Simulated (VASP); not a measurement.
# Cd in VASP: a series of runs

Aim: see how the results for Cd move with the level of theory and the settings. Levels: PBE+D4, PBE+D3(BJ). Tasks: single point, elastic constants.

Program: VASP 6.6.1. These are calculated values, not measurements. Logs are shortened: lines on timing, memory, paths and dates and some standing lists are left out, and cuts for length are marked.

**1. The cell of the first run**

The typed cell holds 2 atoms: a = 3.019 Å, b = 2.953 Å, c = 5.596 Å, α = 90.14°, β = 90.40°, γ = 120.08°.

**2. Single point, PBE+D4**

POSCAR reads:

```
Cd
1.0
    3.0187140000      0.0170950000     -0.0105040000
   -1.4945520000      2.5470240000     -0.0035540000
   -0.0198080000     -0.0191750000      5.5963250000
Cd
2
Direct
    0.6666666667      0.3333333333      0.7500000000
    0.3333333333      0.6666666667      0.2500000000
```

INCAR.step1 reads:

```
PREC = Accurate
ENCUT = 520
EDIFF = 1E-6
ISMEAR = -1
SIGMA = 0.05
LREAL = F
LASPH = T
NELM = 80
ALGO = Normal
ISIF = 2
LWAVE = F
LCHARG = T
GGA = PE
IVDW = 13
NBANDS = 19
```

KPOINTS.step1 reads:

```
Automatic mesh
0
Gamma
  8 8 4
  0.5 0.5 0.5
```

INCAR.step2 reads:

```
PREC = Accurate
ENCUT = 520
EDIFF = 1E-6
ISMEAR = -5
SIGMA = 0.05
LREAL = F
LASPH = T
NELM = 80
ALGO = Normal
ISIF = 2
LWAVE = F
LCHARG = F
GGA = PE
IVDW = 13
LORBIT = 11
NBANDS = 19
NEDOS = 2001
ICHARG = 11
```

KPOINTS.step2 reads:

```
regular mesh
0
Gamma
  12 12 6
```

Potentials or basis: VASP PAW PBE potentials, release 64 (Cd).

Started as:

```bash
$ cat potpaw_PBE.64/Cd/POTCAR > POTCAR
$ cp INCAR.step1 INCAR
$ cp KPOINTS.step1 KPOINTS
$ mpirun -np 1 vasp_std > vasp.out
$ cp INCAR.step2 INCAR
$ cp KPOINTS.step2 KPOINTS
$ mpirun -np 1 vasp_std > vasp.out
```

OUTCAR:

```text
PREC = Accurate
   ENCUT = 520
   EDIFF = 1E-6
   ISMEAR = -5
   LREAL = F
   LASPH = T
   NELM = 80
   ISIF = 2
   GGA = PE
   IVDW = 13
   LORBIT = 11
   ICHARG = 11

 ion  position               nearest neighbor table
   1  0.667  0.333  0.750-   2 3.27   2 3.28   2 3.28   2 3.29   2 3.29   2 3.31
   2  0.333  0.667  0.250-   1 3.27   1 3.28   1 3.28   1 3.29   1 3.29   1 3.31

  LATTYP: Found a triclinic cell.
 ALAT       =     2.9829471460
 B/A-ratio  =     0.9900071273
 C/A-ratio  =     1.8761287514
 COS(alpha) =     0.0023673149
 COS(beta)  =     0.0094664634
 COS(gamma) =     0.4827966326

  Lattice vectors:

 A1 = (  -1.5241620000,  -2.5641190000,   0.0140580000)
 A2 = (   1.4945520000,  -2.5470240000,   0.0035540000)
 A3 = (  -0.0198080000,  -0.0191750000,   5.5963250000)

Analysis of symmetry for initial positions (statically):
=====================================================================
 Subroutine PRICEL returns:
 Original cell was already a primitive cell.

 Routine SETGRP: Setting up the symmetry group for a
 triclinic supercell.

 Subroutine GETGRP returns: Found  2 space group operations
 (whereof  2 operations were pure point group operations)
 out of a pool of  2 trial point group operations.

The static configuration has the point symmetry S_2 .

Analysis of symmetry for dynamics (positions and initial velocities):
=====================================================================
 Subroutine PRICEL returns:
 Original cell was already a primitive cell.

 Routine SETGRP: Setting up the symmetry group for a
 triclinic supercell.

 Subroutine GETGRP returns: Found  2 space group operations
 (whereof  2 operations were pure point group operations)
 out of a pool of  2 trial point group operations.

The dynamic configuration has the point symmetry S_2 .

 Subroutine INISYM returns: Found  2 space group operations
 (whereof  2 operations are pure point group operations),
 and found     1 'primitive' translations

----------------------------------------------------------------------------------------

                                     Primitive cell

  volume of cell :      43.1706

  direct lattice vectors                    reciprocal lattice vectors
     3.018714000  0.017095000 -0.010504000     0.330176090  0.193744483  0.001832484
    -1.494552000  2.547024000 -0.003554000    -0.002211406  0.391319311  0.001332972
    -0.019808000 -0.019175000  5.596325000     0.000618318  0.000612159  0.178692979

  length of vectors
[... 89 lines left out ...]
   NFREE  =      0    steps in history (QN), initial steepest desc. (CG)
   ISIF   =      2    stress and relaxation
   ISYM   =      2    0-nonsym 1-usesym 2-fastsym
   POTIM  = 0.5000    time-step for ionic-motion
   TEBEG  =    0.0;   TEEND  =   0.0 temperature during run
   PSTRESS=    0.0 pullay stress
   NELECT =      24.0000    total number of electrons
   NUPDOWN=      -1.0000    fix difference up-down
   EMIN   =  10.00;   EMAX   =-10.00  energy-range for DOS
   EFERMI =   0.00;   METHOD = LEGACY
   ISMEAR =    -5;   SIGMA  =   0.05  broadening in eV -4-tet -1-fermi 0-gaus
   EFERMI_NEDOS =   21; number of points for ismear=-14 and -15
   IALGO  =     38    algorithm
   IMIX   =      4    mixing-type and parameters
     AMIX     =   0.40;   BMIX     =  1.00
     AMIX_MAG =   1.60;   BMIX_MAG =  1.00
  volume/ion in A,a.u.               =      21.59       145.66
  Fermi-wavevector in a.u.,A,eV,Ry     =   1.346116  2.543790 24.654142  1.812028
  Thomas-Fermi vector in A             =   2.473974
   LORBIT       =     11    0 simple, 1 ext, 2 COOP (PROOUT), +10 PAW based schemes
   GGA     = PE    functional components
   LHFCALC =     F    Hartree Fock is set to
   AEXX    =    0.0000 exact exchange contribution
   IVDW    =    13    specifies the selected vdW correction
   LEPSILON=     F    determine dielectric tensor
   LRPA    =     F    only Hartree local field effects (RPA)
 non-spin polarized calculation
 Fermi weights with tetrahedron method with Bloechl corrections
  energy-cutoff  :      520.00
  volume of cell :       43.17
 maximum number of plane-waves:      1187

 number of electron      23.9999999 magnetization

 Free energy of the ion-electron system (eV)
  ---------------------------------------------------
  ext. energy  EPLUGINS =         0.00000000
  ---------------------------------------------------
  free energy    TOTEN  =        -1.46481543 eV

  energy without entropy =       -1.46481543  energy(sigma->0) =       -1.46481543

 E-fermi :   3.0106     XC(G=0): -11.0343

 val. band max:        3.3589496400   @ k =  -0.3333  -0.3333   0.3333
 cond. band min:       2.6477442715   @ k =  -0.3333   0.1667  -0.0000
 fundamental gap:     -0.7112053686
 Fermi energy:         3.0106317769

 k-point     1 :       0.0000    0.0000    0.0000
  band No.  band energies     occupation
      1      -6.9088      2.00000
      2      -6.6352      2.00000
      3      -6.3521      2.00000
      4      -6.2967      2.00000
      5      -6.2114      2.00000
      6      -6.1620      2.00000
[... 505 lines left out ...]
      6      -6.0368      2.00000
[... 11 lines left out ...]
     18      12.8418      0.00000
     19      13.7572      0.00000

 [... further k-points ...]

------------------------ aborting loop because EDIFF is reached ----------------------------------------

  DFT-D4 for vdW energy calculation

  Edisp (eV):   -0.81520

  FORCE on cell =-STRESS in cart. coord.  units (eV):
  Direction    XX          YY          ZZ          XY          YZ          ZX
  --------------------------------------------------------------------------------------
  -------------------------------------------------------------------------------------
  Total      -0.07616     0.24678     0.23777    -0.14669     0.01534     0.05186
  in kB      -2.82651     9.15862     8.82444    -5.44418     0.56923     1.92469
  external pressure =        5.05 kB  Pullay stress =        0.00 kB

 VOLUME and BASIS-vectors are now :
 -----------------------------------------------------------------------------
  energy-cutoff  :      520.00
  volume of cell :       43.17
      direct lattice vectors                 reciprocal lattice vectors
     3.018714000  0.017095000 -0.010504000     0.330176090  0.193744483  0.001832484
    -1.494552000  2.547024000 -0.003554000    -0.002211406  0.391319311  0.001332972
    -0.019808000 -0.019175000  5.596325000     0.000618318  0.000612159  0.178692979

 POSITION                                       TOTAL-FORCE (eV/Angst)
 -----------------------------------------------------------------------------------
      1.49944      0.84602      4.18906        -0.007061     -0.007383      0.000659
      0.00492      1.69892      1.39321         0.007061      0.007383     -0.000659
 -----------------------------------------------------------------------------------
    total drift:                               -0.000000      0.000000      0.000000

  FREE ENERGIE OF THE ION-ELECTRON SYSTEM (eV)
  ---------------------------------------------------
  free  energy   TOTEN  =        -2.2800150943 eV

  energy  without entropy=       -2.2800150943  energy(sigma->0) =       -2.28001509

 total charge

# of ion       s       p       d       tot
------------------------------------------
    1        0.526   0.310   9.484  10.321
    2        0.526   0.310   9.484  10.321
--------------------------------------------------
tot          1.052   0.621  18.969  20.642
```

Wall time 65 s (1 thread of Intel Xeon 6975P-C (Granite Rapids), shared host); peak memory 0.38 GiB.

Results:

- Valence electrons inside the program's atomic spheres: Cd 10.32
- Dispersion energy per atom: -0.408 eV

**3. Elastic constants, PBE+D3(BJ)**

INCAR reads:

```
SYSTEM = Cd
PREC = Accurate
ENCUT = 600
EDIFF = 1E-8
ISMEAR = 1
SIGMA = 0.1
LREAL = .FALSE.
LASPH = .TRUE.
NELM = 60
ALGO = Fast
ISIF = 3
LWAVE = .FALSE.
LCHARG = .FALSE.
GGA = PE
IVDW = 12
NBANDS = 19
IBRION = 6
NFREE = 2
POTIM = 0.015
NSW = 1
```

KPOINTS reads:

```
Automatic mesh
0
G
  7 7 4
  0 0 0
```

POSCAR reads:

```
Cd
1.0
    2.9788700000      0.0000000000      0.0000000000
   -1.4894350000      2.5797770946      0.0000000000
    0.0000000000      0.0000000000      5.6176500000
Cd
2
Direct
    0.6666666667      0.3333333333      0.7500000000
    0.3333333333      0.6666666667      0.2500000000
```

Potentials or basis: VASP PAW PBE potentials, release 64 (Cd).

Started as:

```bash
$ cat potpaw_PBE.64/Cd/POTCAR > POTCAR
$ mpirun -np 1 vasp_std > vasp.out
```

OUTCAR:

```text
SYSTEM = Cd
   PREC = Accurate
   ENCUT = 600
   EDIFF = 1E-8
   ISMEAR = 1
   LREAL = .FALSE.
   LASPH = .TRUE.
   NELM = 60
   ISIF = 3
   GGA = PE
   IVDW = 12
   IBRION = 6
   NFREE = 2
   POTIM = 0.015
   NSW = 1
 IVDW          = 12

 ion  position               nearest neighbor table
   1  0.667  0.333  0.750-   2 3.29   2 3.29   2 3.29   2 3.29   2 3.29   2 3.29
   2  0.333  0.667  0.250-   1 3.29   1 3.29   1 3.29   1 3.29   1 3.29   1 3.29

  LATTYP: Found a hexagonal cell.
 ALAT       =     2.9788700000
 C/A-ratio  =     1.8858325472

  Lattice vectors:

 A1 = (   2.9788700000,   0.0000000000,   0.0000000000)
 A2 = (  -1.4894350000,   2.5797770946,   0.0000000000)
 A3 = (   0.0000000000,   0.0000000000,   5.6176500000)

Analysis of symmetry for initial positions (statically):
=====================================================================
 Subroutine PRICEL returns:
 Original cell was already a primitive cell.

 Routine SETGRP: Setting up the symmetry group for a
 hexagonal supercell.

 Subroutine GETGRP returns: Found 24 space group operations
 (whereof 12 operations were pure point group operations)
 out of a pool of 24 trial point group operations.

The static configuration has the point symmetry D_3d.
 The point group associated with its full space group is D_6h.

Analysis of symmetry for dynamics (positions and initial velocities):
[... 914 lines left out ...]

 E8    (eV) :    -0.3941
[... 25 lines left out ...]
  FREE ENERGIE OF THE ION-ELECTRON SYSTEM (eV)
  ---------------------------------------------------
  free  energy   TOTEN  =        -2.4073522259 eV

  energy  without entropy=       -2.4072240833  energy(sigma->0) =       -2.40730951

 INTERNAL STRAIN TENSORS FROM STRAINED CELLS
 ============================================

 INTERNAL STRAIN TENSOR FOR ION    1 for displacements in x,y,z  (eV/Angst):
          X           Y           Z          XY          YZ          ZX
  --------------------------------------------------------------------------------
  x    -0.00000     0.00000     0.00000    -0.08751     0.00000     0.00000
  y    -0.12987     0.10271    -0.00000    -0.00006     0.00043    -0.00053
  z     0.00000     0.00000     0.00000    -0.00000     0.02021     0.00000

 INTERNAL STRAIN TENSORS FROM DISPLACED ATOMS
 ============================================

 INTERNAL STRAIN TENSOR FOR ION    1 for displacements in x,y,z  (eV/Angst):
          X           Y           Z          XY          YZ          ZX
  --------------------------------------------------------------------------------
  x     0.00000     0.00000     0.00000    -0.06305     0.00000     0.00000
  y    -0.06305     0.06305    -0.00000     0.00000     0.00000     0.00000
  z     0.00000    -0.00000     0.00000     0.00000     0.00000     0.00000

 INTERNAL STRAIN TENSOR FOR ION    2 for displacements in x,y,z  (eV/Angst):
          X           Y           Z          XY          YZ          ZX
  --------------------------------------------------------------------------------
  x     0.00000     0.00000     0.00000     0.06305     0.00000     0.00000
  y     0.06305    -0.06305     0.00000     0.00000     0.00000     0.00000
  z     0.00000     0.00000    -0.00000     0.00000     0.00000     0.00000

 Eigenvectors and eigenvalues of the dynamical matrix
 ----------------------------------------------------

   1 f  =    2.955221 THz    18.568204 2PiTHz   98.575577 cm-1    12.221808 meV
             X         Y         Z           dx          dy          dz
      1.489435  0.859926  4.213237     0.000000    0.000000   -0.707107
     -0.000000  1.719851  1.404413     0.000000    0.000000    0.707107
[... 16 lines left out ...]
   5 f  =    0.000000 THz     0.000000 2PiTHz    0.000000 cm-1     0.000000 meV
             X         Y         Z           dx          dy          dz
      1.489435  0.859926  4.213237     0.000000   -0.000000    0.707107
     -0.000000  1.719851  1.404413     0.000000    0.000000    0.707107

   6 f/i=    0.000000 THz     0.000000 2PiTHz    0.000001 cm-1     0.000000 meV
             X         Y         Z           dx          dy          dz
      1.489435  0.859926  4.213237     0.696707    0.120829   -0.000000
     -0.000000  1.719851  1.404413     0.696707    0.120829    0.000000

--------------------------------------------------------------------------------------------------------

 ELASTIC MODULI CONTR FROM IONIC RELAXATION (kBar)
 Direction    XX          YY          ZZ          XY          YZ          ZX
 --------------------------------------------------------------------------------
 XX          -0.4756      0.4756     -0.0000     -0.0000      0.0000      0.0000
 YY           0.4756     -0.4756      0.0000      0.0000      0.0000      0.0000
 ZZ          -0.0000      0.0000     -0.0000     -0.0000      0.0000      0.0000
 XY          -0.0000      0.0000     -0.0000     -0.4756      0.0000      0.0000
 YZ           0.0000      0.0000      0.0000      0.0000      0.0000      0.0000
 ZX           0.0000      0.0000      0.0000      0.0000      0.0000      0.0000
 --------------------------------------------------------------------------------

 TOTAL ELASTIC MODULI (kBar)
 Direction    XX          YY          ZZ          XY          YZ          ZX
 --------------------------------------------------------------------------------
 XX        1419.3364    372.0447    206.4206     -0.0000      0.0000     -0.0000
 YY         372.0447   1419.3364    206.4206      0.0000      0.0000      0.0000
 ZZ         206.4206    206.4206    822.6825     -0.0000     -0.0000      0.0000
 XY          -0.0000      0.0000     -0.0000    523.6459      0.0000      0.0000
 YZ           0.0000      0.0000     -0.0000     -0.0000    267.6800      0.0000
 ZX          -0.0000      0.0000      0.0000      0.0000      0.0000    267.6800
 --------------------------------------------------------------------------------
```

stdout:

```text
POSCAR found type information on POSCAR Cd
 POSCAR found :  1 types and       2 ions
 scaLAPACK will be used
 LDA part: xc-table for (Slater+PW92), standard interpolation
 POSCAR, INCAR and KPOINTS ok, starting setup
 FFT: planning ... GRIDC
 FFT: planning ... GRID_SOFT
 FFT: planning ... GRID
 WAVECAR not read
 entering main loop
 Found     2 degrees of freedom:
 Adding 6 more for cell shape distortion
 Finite differences POTIM= 0.01500 DOF=   8
 bond charge predicted
 Finite differences progress:
 bond charge predicted
 Finite differences progress:
 bond charge predicted
 Finite differences progress:
 bond charge predicted
 Finite differences progress:
 bond charge predicted
 Finite differences progress:
 bond charge predicted
 Finite differences progress:
 bond charge predicted
 Finite differences progress:
 bond charge predicted
 Finite differences progress:
 bond charge predicted
 Finite differences progress:
 bond charge predicted
 Finite differences progress:
 bond charge predicted
 Finite differences progress:
 bond charge predicted
 Finite differences progress:
 bond charge predicted
 Finite differences progress:
 bond charge predicted
 Finite differences progress:
 bond charge predicted
 Finite differences progress:
 bond charge predicted
 Finite differences progress:
```

Run time: 5.6 min. Hardware: 1 thread of Intel Xeon 6975P-C (Granite Rapids), shared host; peak memory 0.27 GiB.

Results:

```yaml
Voigt_bulk_modulus: 58 GPa
Highest_phonon_frequency_at_Γ: 99 cm⁻¹
Dispersion_energy_per_atom: -0.444 eV
```

Phonon frequencies in cm⁻¹ (negative: imaginary):
| q point | frequencies |
| --- | --- |
| (0.000, 0.000, 0.000) | 0 0 0 39 39 99 |

Elastic tensor in Voigt notation (GPa, in the Cartesian axes of the cell as first typed):
```
142  37  20   0   0   0
 37 142  20   0   0   0
 20  20  80   0   0   0
  0   0   0  27   0   0
  0   0   0   0  27   0
  0   0   0   0   0  52
```

Clamped-ion elastic tensor (GPa):
```
142  37  20   0   0   0
 37 142  20   0   0   0
 20  20  80   0   0   0
  0   0   0  27   0   0
  0   0   0   0  27   0
  0   0   0   0   0  52
```

On the elastic constants: the pressures along x, y and z are 0.15, 0.15 and −1.8 GPa, from the first "in kB" line of OUTCAR. That line isn't among those quoted here. With IBRION = 6, VASP's tables follow a convention in which the nine constants of the upper-left block (C11, C12, …, C33) lack the cell's pressure, while stability, moduli and sound speeds follow from the slopes of stress against strain, which include it. So each of those nine had the mean of the pressures along its two axes added, and the others, such as C44, are unchanged. For a stress that isn't hydrostatic this is approximate, and the constants may still be off by about 1.9 GPa. The table in the OUTCAR excerpt is as VASP printed it.

Caveat: three body term missing.
